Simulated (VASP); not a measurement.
**Ti: single point with r2SCAN**

The system is Ti.

```xyz
1
Lattice="0.0000 2.0300 2.1822 2.0300 0.0000 2.1822 2.0300 2.0300 0.0000" Properties=species:S:1:pos:R:3 pbc="T T T"
Ti    0.0000    0.0000    0.0000
```

This cell differs from its parent crystal: strain +0.0750 x Voigt [0, 0, 1, 0, 0, 0].

| Item | Value |
| --- | --- |
| Program | VASP 6.6.1 |
| Task | single point |
| Functional | r2SCAN |
| Potentials or basis | VASP PAW PBE potentials, release 64 (Ti_sv) |
| Cutoff | 520 eV |
| k mesh | 20 × 20 × 20 |
| Occupations | gaussian, width 0.15 eV |
| Spin | no spin polarisation |
| Dipole correction | no |
| Further INCAR settings | ALGO = Normal; EDIFF = 1e-07; NBANDS = 12 |

The pressure is -3.4 GPa. The band gap on the k mesh is zero (bands 6 and 7 overlap by 1.37 eV).

Stress tensor (GPa, compression positive):
```
-2.64  0.00  0.00
 0.00 -2.64  0.00
 0.00  0.00 -5.02
```

Levels at points of the mesh, in eV from the Fermi level:
```tsv
k point	band 4	band 5	band 6	band 7	band 8	band 9
(0.00, 0.00, 0.00)	-33.94	-6.37	0.63	1.20	1.20	2.35
(0.50, 0.00, 0.00)	-33.99	-2.61	0.40	0.64	1.23	3.56
(0.50, 0.50, 0.00)	-34.12	-2.53	-1.54	1.78	3.77	3.88
(0.50, 0.00, 0.50)	-34.14	-2.50	-1.69	3.16	3.68	3.69
```

It took 4.4 min on 1 thread of Intel(R) Xeon(R) Platinum 8488C (Sapphire Rapids), on a shared host, peak memory 0.25 GiB.

Caveat: the cell differs from its parent crystal (strain +0.0750 x Voigt [0, 0, 1, 0, 0, 0]); the cell stands under tension; the PAW data sets were made with another functional, which shifts forces and pressure a little.
